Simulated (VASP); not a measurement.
# S (P4_2/mnm) in VASP: electric field gradients with PBE

Aim: the electric field gradients of S with PBE.

All numbers are computed with VASP 6.6.1; they aren't measurements. Logs are shortened: lines on timing, memory, paths and dates and some standing lists are left out, and cuts for length are marked.

### Step 1. The cell of the first run

The structure is tetragonal, space group P4_2/mnm (No. 136). The conventional cell has a = 5.395 Å, b = 5.395 Å, c = 2.803 Å, α = 90.00°, β = 90.00°, γ = 90.00°. S (site symmetry m2m) has 1 S at 1.78 Å within 2.4 Å.

### Step 2. Electric field gradients, PBE

Input file INCAR:

```
PREC = Accurate
ENCUT = 400
EDIFF = 1E-8
ISMEAR = 0
SIGMA = 0.1
LREAL = False
LASPH = True
NELM = 120
ALGO = Normal
ISIF = 2
LWAVE = False
LCHARG = False
GGA = PE
LEFG = True
NBANDS = 20
GGA_COMPAT = False
```

Input file KPOINTS:

```
regular mesh
0
Gamma
  4 4 6
```

Input file POSCAR:

```
S
1.0
    5.3954615055      0.0000000000      0.0000000000
    0.0000000000      5.3954615055      0.0000000000
    0.0000000000      0.0000000000      2.8028155256
S
4
Direct
    0.8833913800      0.8833913800      0.5000000000
    0.1166086200      0.1166086200      0.5000000000
    0.3833913800      0.6166086200      0.0000000000
    0.6166086200      0.3833913800      0.0000000000
```

Potentials or basis: VASP PAW PBE potentials, release 64 (S).

Launch:

```sh
cat potpaw_PBE.64/S/POTCAR > POTCAR
mpirun -np 1 vasp_std > vasp.out
```

OUTCAR:

```text
PREC = Accurate
   ENCUT = 400
   EDIFF = 1E-8
   ISMEAR = 0
   LREAL = False
   LASPH = True
   NELM = 120
   ISIF = 2
   GGA = PE

 ion  position               nearest neighbor table
   1  0.883  0.883  0.500-   2 1.78
   2  0.117  0.117  0.500-   1 1.78
   3  0.383  0.617  0.000-   4 1.78
   4  0.617  0.383  0.000-   3 1.78

  LATTYP: Found a simple tetragonal cell.
 ALAT       =     5.3954615055
 C/A-ratio  =     0.5194765124

  Lattice vectors:

 A1 = (   5.3954615055,   0.0000000000,   0.0000000000)
 A2 = (   0.0000000000,   5.3954615055,   0.0000000000)
 A3 = (   0.0000000000,   0.0000000000,   2.8028155256)

Analysis of symmetry for initial positions (statically):
=====================================================================
 Subroutine PRICEL returns:
 Original cell was already a primitive cell.

 Routine SETGRP: Setting up the symmetry group for a
 simple tetragonal supercell.

 Subroutine GETGRP returns: Found 16 space group operations
 (whereof  8 operations were pure point group operations)
 out of a pool of 16 trial point group operations.

The static configuration has the point symmetry D_2h.
 The point group associated with its full space group is D_4h.

Analysis of symmetry for dynamics (positions and initial velocities):
=====================================================================
 Subroutine PRICEL returns:
 Original cell was already a primitive cell.

 Routine SETGRP: Setting up the symmetry group for a
 simple tetragonal supercell.

 Subroutine GETGRP returns: Found 16 space group operations
 (whereof  8 operations were pure point group operations)
 out of a pool of 16 trial point group operations.

The dynamic configuration has the point symmetry D_2h.
 The point group associated with its full space group is D_4h.

 Subroutine INISYM returns: Found 16 space group operations
 (whereof  8 operations are pure point group operations),
 and found     1 'primitive' translations

----------------------------------------------------------------------------------------

                                     Primitive cell

  volume of cell :      81.5928

  direct lattice vectors                    reciprocal lattice vectors
     5.395461506  0.000000000  0.000000000     0.185340957  0.000000000  0.000000000
     0.000000000  5.395461506  0.000000000     0.000000000  0.185340957  0.000000000
     0.000000000  0.000000000  2.802815526     0.000000000  0.000000000  0.356784095

  length of vectors
     5.395461506  5.395461506  2.802815526     0.185340957  0.185340957  0.356784095

  position of ions in fractional coordinates (direct lattice)
     0.883391380  0.883391380  0.500000000
     0.116608620  0.116608620  0.500000000
     0.383391380  0.616608620  0.000000000
     0.616608620  0.383391380  0.000000000

  ion indices of the primitive-cell ions
   primitive index   ion index
                 1           1
                 2           2
                 3           3
                 4           4

----------------------------------------------------------------------------------------

 KPOINTS: regular mesh

Automatic generation of k-mesh.
 Grid dimensions read from file:
 generate k-points for:    4    4    6

 Generating k-lattice:

  Cartesian coordinates                     Fractional coordinates (reciprocal lattice)
     0.046335239  0.000000000  0.000000000     0.250000000  0.000000000  0.000000000
     0.000000000  0.046335239  0.000000000     0.000000000  0.250000000  0.000000000
     0.000000000  0.000000000  0.059464016     0.000000000  0.000000000  0.166666667

  Length of vectors
     0.046335239  0.046335239  0.059464016

  Shift w.r.t. Gamma in fractional coordinates (k-lattice)
     0.000000000  0.000000000  0.000000000

 Subroutine IBZKPT returns following result:
 ===========================================

 Found     24 irreducible k-points:

 Following reciprocal coordinates:
            Coordinates               Weight
  0.000000  0.000000  0.000000      1.000000
  0.250000  0.000000  0.000000      4.000000
  0.500000  0.000000  0.000000      2.000000
  0.250000  0.250000  0.000000      4.000000
  0.500000  0.250000  0.000000      4.000000
  0.500000  0.500000  0.000000      1.000000
[... 16 lines left out ...]
  0.500000  0.250000  0.500000      4.000000
  0.500000  0.500000  0.500000      1.000000
   k-points           NKPTS =     24   k-points in BZ     NKDIM =     24   number of bands    NBANDS=     20
   number of dos      NEDOS =    301   number of ions     NIONS =      4
   total plane-waves  NPLWV =  23328
   dimension x,y,z NGX =    36 NGY =   36 NGZ =   18
   dimension x,y,z NGXF=    72 NGYF=   72 NGZF=   36
   ions per type =               4
   NGX,Y,Z   is equivalent  to a cutoff of  11.09, 11.09, 10.68 a.u.
   NGXF,Y,Z  is equivalent  to a cutoff of  22.18, 22.18, 21.35 a.u.
 SYSTEM =  unknown system
   PREC   = accura    normal or accurate (medium, high low for compatibility)
   ISTART =      0    job   : 0-new  1-cont  2-samecut
   ICHARG =      2    charge: 1-file 2-atom 10-const
   ISPIN  =      1    spin polarized calculation?
   LNONCOLLINEAR =      F non collinear calculations
   LSORBIT =      F    spin-orbit coupling
   LASPH  =      T    aspherical Exc in radial PAW
   ENCUT  =  400.0 eV  29.40 Ry    5.42 a.u.   8.80  8.80  4.57*2*pi/ulx,y,z
   NELM   =    120;   NELMIN=  2; NELMDL= -5     # of ELM steps
   EDIFF  = 0.1E-07   stopping-criterion for ELM
   LREAL  =      F    real-space projection
   EDIFFG = 0.1E-06   stopping-criterion for IOM
   NSW    =      0    number of steps for IOM
   IBRION =     -1    ionic relax: 0-MD 1-quasi-New 2-CG
   NFREE  =      0    steps in history (QN), initial steepest desc. (CG)
   ISIF   =      2    stress and relaxation
   ISYM   =      2    0-nonsym 1-usesym 2-fastsym
   POTIM  = 0.5000    time-step for ionic-motion
   TEBEG  =    0.0;   TEEND  =   0.0 temperature during run
   PSTRESS=    0.0 pullay stress
   NELECT =      24.0000    total number of electrons
   NUPDOWN=      -1.0000    fix difference up-down
   EMIN   =  10.00;   EMAX   =-10.00  energy-range for DOS
   EFERMI =   0.00;   METHOD = LEGACY
   ISMEAR =     0;   SIGMA  =   0.10  broadening in eV -4-tet -1-fermi 0-gaus
   EFERMI_NEDOS =   21; number of points for ismear=-14 and -15
   IALGO  =     38    algorithm
   IMIX   =      4    mixing-type and parameters
     AMIX     =   0.40;   BMIX     =  1.00
     AMIX_MAG =   1.60;   BMIX_MAG =  1.00
  volume/ion in A,a.u.               =      20.40       137.65
  Fermi-wavevector in a.u.,A,eV,Ry     =   1.088750  2.057438 16.128015  1.185376
  Thomas-Fermi vector in A             =   2.224938
   LORBIT       =      0    0 simple, 1 ext, 2 COOP (PROOUT), +10 PAW based schemes
   GGA     = PE    functional components
   LHFCALC =     F    Hartree Fock is set to
   AEXX    =    0.0000 exact exchange contribution
   IVDW    =     0    specifies the selected vdW correction
   LEPSILON=     F    determine dielectric tensor
   LRPA    =     F    only Hartree local field effects (RPA)
 non-spin polarized calculation
 Gauss-broadening in eV      SIGMA  =   0.10
  energy-cutoff  :      400.00
  volume of cell :       81.59
 maximum number of plane-waves:      1512
 NGX is ok and might be reduce to    36

 number of electron      23.9999989 magnetization

 Free energy of the ion-electron system (eV)
  ---------------------------------------------------
  ext. energy  EPLUGINS =         0.00000000
  ---------------------------------------------------
  free energy    TOTEN  =       -14.63829813 eV

  energy without entropy =      -14.62854931  energy(sigma->0) =      -14.63342372

 E-fermi :   4.8401     XC(G=0):  -9.4937

 val. band max:        4.8135673216   @ k =   0.5000   0.0000   0.3333
 cond. band min:       4.9362427411   @ k =   0.2500   0.0000   0.5000
 fundamental gap:      0.1226754196
 Fermi energy:         4.8400908417

 k-point     1 :       0.0000    0.0000    0.0000
  band No.  band energies     occupation
      1     -13.1610      2.00000
      2     -12.4291      2.00000
      3      -6.4326      2.00000
      4      -6.4326      2.00000
      5      -1.4507      2.00000
      6      -0.6994      2.00000
[... 12 lines left out ...]
     19      12.3623      0.00000
     20      13.3154      0.00000

 k-point     2 :       0.2500    0.0000    0.0000
  band No.  band energies     occupation
      1     -13.0611      2.00000
      2     -12.5440      2.00000
      3      -6.4100      2.00000
      4      -6.4006      2.00000
      5      -1.9955      2.00000
      6      -1.6569      2.00000
[... 12 lines left out ...]
     19      12.8843      0.00000
     20      13.1612      0.00000

 k-point     3 :       0.5000    0.0000    0.0000
  band No.  band energies     occupation
      1     -12.8100      2.00000
      2     -12.8100      2.00000
      3      -6.3757      2.00000
      4      -6.3757      2.00000
      5      -2.2144      2.00000
      6      -2.2144      2.00000
[... 12 lines left out ...]
     19      12.6859      0.00000
     20      12.6859      0.00000

 k-point     4 :       0.2500    0.2500    0.0000
  band No.  band energies     occupation
      1     -12.9833      2.00000
      2     -12.6161      2.00000
      3      -6.5501      2.00000
      4      -6.3780      2.00000
      5      -2.2027      2.00000
      6      -0.9825      2.00000
[... 429 lines left out ...]
 k-point    23 :       0.5000    0.2500    0.5000
  band No.  band energies     occupation
      1     -11.4442      2.00000
      2     -11.4442      2.00000
      3      -4.6944      2.00000
      4      -4.6944      2.00000
      5      -2.4644      2.00000
      6      -2.4644      2.00000
[... 12 lines left out ...]
     19      12.3074      0.00000
     20      12.3074      0.00000

 k-point    24 :       0.5000    0.5000    0.5000
  band No.  band energies     occupation
      1     -11.4390      2.00000
      2     -11.4390      2.00000
      3      -4.6759      2.00000
      4      -4.6759      2.00000
      5      -2.5612      2.00000
      6      -2.5612      2.00000
[... 12 lines left out ...]
     19      12.9856      0.00000
     20      12.9857      0.00000

------------------------ aborting loop because EDIFF is reached ----------------------------------------

  FORCE on cell =-STRESS in cart. coord.  units (eV):
  Direction    XX          YY          ZZ          XY          YZ          ZX
  --------------------------------------------------------------------------------------
  -------------------------------------------------------------------------------------
  Total        8.8903907      8.8903907      4.0278178      0.0000000      0.0000000      0.0000000
  in kB      174.5740615    174.5740615     79.0912955      0.0000000      0.0000000      0.0000000
  external PRESSURE =     142.7464728 kB  Pullay stress =       0.0000000 kB

 VOLUME and BASIS-vectors are now :
 -----------------------------------------------------------------------------
  energy-cutoff  :      400.00
  volume of cell :       81.59
      direct lattice vectors                 reciprocal lattice vectors
     5.395461506  0.000000000  0.000000000     0.185340957  0.000000000  0.000000000
     0.000000000  5.395461506  0.000000000     0.000000000  0.185340957  0.000000000
     0.000000000  0.000000000  2.802815526     0.000000000  0.000000000  0.356784095

 POSITION                                       TOTAL-FORCE (eV/Angst)
 -----------------------------------------------------------------------------------
      4.76630      4.76630      1.40141        -2.901258     -2.901258     -0.000000
      0.62916      0.62916      1.40141         2.901258      2.901258      0.000000
      2.06857      3.32689      0.00000        -2.901258      2.901258      0.000000
      3.32689      2.06857      0.00000         2.901258     -2.901258     -0.000000
 -----------------------------------------------------------------------------------
    total drift:                                0.000000      0.000000     -0.000000

  FREE ENERGIE OF THE ION-ELECTRON SYSTEM (eV)
  ---------------------------------------------------
  free  energy   TOTEN  =       -14.6382981325 eV

  energy  without entropy=      -14.6285493092  energy(sigma->0) =      -14.63342372

 Electric field gradients (V/A^2)
---------------------------------------------------------------------
 ion       V_xx      V_yy      V_zz      V_xy      V_xz      V_yz
---------------------------------------------------------------------
   1      15.898    15.898   -31.796    14.266     0.000     0.000
   2      15.898    15.898   -31.796    14.266     0.000    -0.000
   3      15.898    15.898   -31.796   -14.266     0.000    -0.000
   4      15.898    15.898   -31.796   -14.266     0.000     0.000
---------------------------------------------------------------------

 Electric field gradients after diagonalization (V/A^2)
 (convention: |V_zz| > |V_xx| > |V_yy|)
----------------------------------------------------------------------
 ion       V_xx      V_yy      V_zz     asymmetry (V_yy - V_xx)/ V_zz
----------------------------------------------------------------------
   1      30.163     1.632   -31.796       0.897
   2      30.163     1.632   -31.796       0.897
   3      30.163     1.632   -31.796       0.897
   4      30.163     1.632   -31.796       0.897
----------------------------------------------------------------------

           NMR quadrupolar parameters

 Cq : quadrupolar parameter    Cq=e*Q*V_zz/h
 eta: asymmetry parameters     (V_yy - V_xx)/ V_zz
 Q  : nuclear electric quadrupole moment in mb (millibarn)
----------------------------------------------------------------------
 ion       Cq(MHz)       eta       Q (mb)
----------------------------------------------------------------------
   1      -0.077       0.897       1.000
   2      -0.077       0.897       1.000
   3      -0.077       0.897       1.000
   4      -0.077       0.897       1.000
----------------------------------------------------------------------
```

Run time: 19 s. Hardware: 1 thread of Intel Xeon Platinum 8259CL at 2.50GHz (Skylake/Cascade Lake), shared host; peak memory 0.16 GiB.

What came out:

- Free energy: -14.6383 eV
- Pressure: 14.3 GPa
- Largest force: 4.103 eV/Å
- Band gap on the k mesh: zero (bands 12 and 13 overlap by 2.52 eV)
- Largest electric field gradient by atom: S -31.8 V/Å²

Forces in eV/Å, atoms in the order of the input:
```
S   -2.901 -2.901  0.000
S    2.901  2.901  0.000
S   -2.901  2.901  0.000
S    2.901 -2.901  0.000
```

Electric field gradients, principal values (V/Å²):
```tsv
atom	least	middle	greatest (by size)
1 S	1.632	30.163	-31.796
2 S	1.632	30.163	-31.796
3 S	1.632	30.163	-31.796
4 S	1.632	30.163	-31.796
```

Caveat: the k points lie up to 0.37 Å⁻¹ apart, too coarse for converged energies and pressures of a metal; this functional lacks dispersion, which holds the molecules together, so the pressure and a relaxed volume are unreliable; without QUAD_EFG the Cq values of the log hold for a quadrupole moment of 1 mb, not for the nuclei; forces of over 1 eV/Å act on the atoms, so gaps and moduli don't describe the material at rest.

The gap in the log of VASP goes by the Fermi energy; the results here count the filled bands.